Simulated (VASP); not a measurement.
A run of VASP 6.6.1 is set up as follows.

File INCAR:

```
SYSTEM = TlIn2Se4
ALGO     = Normal         ! electronic algorithm
EDIFF    = 1E-6           ! SCF threshold, eV
ENCUT    = 500            ! plane-wave cutoff, eV
GGA      = PE             ! functional
GGA_COMPAT= .False.      
ISIF     = 2              ! what is computed and relaxed
ISMEAR   = -1             ! smearing method
LASPH    = .True.         ! aspherical terms in the spheres
LCHARG   = .False.        ! write CHGCAR
LREAL    = .False.        ! projectors in reciprocal space
LWAVE    = .False.        ! write WAVECAR
NBANDS   = 40             ! bands
NELM     = 120            ! most SCF steps
PREC     = Accurate       ! precision mode
SIGMA    = 0.1            ! smearing width, eV
```

File KPOINTS:

```
k-points
0
Gamma
  5 5 5
  0 0 0
```

The input POSCAR:

```
TlIn2Se4
1.0
    0.0000000000      5.7719440000      0.0000000000
    5.7719440000      0.0000000000      0.0000000000
    2.8859720000      2.8859720000     -5.9081320000
Se Tl In
4 1 2
Direct
    0.3849779914      0.4525969485      0.7014160906
    0.5474030515      0.0863940820      0.2985839094
    0.9136059180      0.8459869609      0.7014160906
    0.1540130391      0.6150220086      0.2985839094
    0.0000000000      0.0000000000      0.0000000000
    0.7500000000      0.2500000000      0.5000000000
    0.5000000000      0.5000000000      0.0000000000
```

Potentials or basis: VASP PAW PBE potentials, release 64 (Se, Tl_d, In_d).

Run with:

```sh
$ cat potpaw_PBE.64/Se/POTCAR potpaw_PBE.64/Tl_d/POTCAR potpaw_PBE.64/In_d/POTCAR > POTCAR
$ mpirun -np 1 vasp_std > vasp.out
```

**Question.** What does it give for the largest force?

**Answer.** 0.046 eV/Å.

**Question.** Estimate the pressure.

**Answer.** 4.5 GPa.

Forces on the atoms (eV/Å):
```
Se  -0.025 -0.037 -0.013
Se  -0.037  0.025  0.013
Se   0.025  0.037 -0.013
Se   0.037 -0.025  0.013
Tl   0.000  0.000  0.000
In   0.000  0.000  0.000
In   0.000  0.000  0.000
```

Caveat: the cell stands under pressure; an odd number of electrons without spin polarisation forces a metal; a magnetic or distorted state may lie lower.

The PBE single point behind this (7 atoms in its input) took 2.9 min of wall time on one MPI rank of Intel Xeon (Emerald Rapids). The host was shared with other jobs.
